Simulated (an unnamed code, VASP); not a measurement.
# PbI2 in VASP and in the unnamed code

```
CELL_PARAMETERS angstrom
4.56573 0.00000 0.00000
-2.28286 3.95403 0.00000
0.00000 0.00000 7.04108
ATOMIC_POSITIONS crystal
Pb 0.00000 0.00000 0.00000
I 0.33333 0.66667 0.26678
I 0.66667 0.33333 0.73322
```

Alike in both runs: task single point; functional PBE-based global hybrid with a share of 0.5 of exact exchange; k mesh 6 × 6 × 2; no spin polarisation.

|  | VASP | unnamed code |
| --- | --- | --- |
| version | VASP 6.6.1 | unnamed code |
| potentials or method | VASP PAW PBE potentials, release 64 (Pb_d, I) | plane waves |
| plane-wave cutoff (eV) | 400 | 420 |
| occupations | gaussian, width 0.01 eV | fixed |
| valence electrons in the cell | 28 | 48 |

The unnamed code gave:

- gap on the k mesh at the Fermi level (eV): 4.99
- pressure (GPa): 0.2
- traceless stress, the component that is largest in VASP (GPa): -0.15
- rms of the force components (eV/Å): 0.081

**Question.** Which values does VASP return?

**Answer.** gap on the k mesh at the Fermi level (eV): 5.01; pressure (GPa): 0.1; traceless stress, the component that is largest in VASP (GPa): -0.13; rms of the force components (eV/Å): 0.083.

VASP's potentials were made for PBE, not for PBE-based global hybrid. Atom by atom the forces differ by 0.002 eV/Å (rms over components). VASP's potentials hold 28 valence electrons a cell and the unnamed code's 48, so a difference there can come from the potentials and not from the codes. The unnamed code's warnings: stress exchange threshold loose, stress scf threshold loose.

The k mesh is coarse, so the values compare programs but aren't converged. Spin-orbit coupling is off throughout.

How long it took:

- unnamed code: 66 s of wall time on 4 threads of an Arm Neoverse N1, started by `dft run input.yaml --threads 4 --pin off --max-ram 3686MiB --backend cpu --events-out ev --progress --plain --runs-dir out`.

Each run was timed once on a shared host, so it is rough. A run may also have computed things that aren't shown. The unnamed code was a development build.
